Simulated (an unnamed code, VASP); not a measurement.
**Two plane-wave programs on Ba2TeSe**

```
Se Te Ba
1.0
     2.46759    1.42466    8.08726
    -2.46759    1.42466    8.08726
     0.00000   -2.84933    8.08726
Se Te Ba
1 1 2
Cartesian
  2.4676 1.4247 8.0873
  0.0000 0.0000 12.1309
  0.0000 0.0000 6.1837
  0.0000 0.0000 18.0781
```

Alike in both runs: task single point; functional r2SCAN; k mesh 6 × 6 × 6; no spin polarisation.

|  | VASP | unnamed code |
| --- | --- | --- |
| version | VASP 6.6.1 | unnamed code |
| potentials or method | VASP PAW PBE potentials, release 64 (Se, Te, Ba_sv) | plane waves, PAW |
| plane-wave cutoff (eV) | 520 | 500 |
| occupations | gaussian, width 0.01 eV | fixed |
| valence electrons in the cell | 32 | 52 |

|  | VASP | unnamed code | unnamed code less VASP |
| --- | --- | --- | --- |
| gap on the k mesh at the Fermi level (eV) | 2.08 | 2.14 | +0.062 |
| pressure (GPa) | -1.5 | -1.8 | -0.30 |
| rms of the force components (eV/Å) | 0.012 | 0.012 | +0.0005 |

VASP's potentials were made for PBE, not for r2SCAN. Atom by atom the forces differ by 0.000 eV/Å (rms over components). VASP's potentials hold 32 valence electrons a cell and the unnamed code's 52, so a difference there can come from the potentials and not from the codes.

Neither program's run includes spin-orbit coupling.

Time and hardware:

- unnamed code: 12 s of wall time on 2 threads of an Arm Neoverse V1, started by `dft run input.yaml --threads 2 --pin off --max-ram 2764MiB --backend cpu --events-out ev --progress --plain --runs-dir out`.

Each time is that of a single run on a host shared with other jobs, which can slow it. A run may also have computed things that aren't shown. The unnamed code was a development build. These times show the scale of the cost.
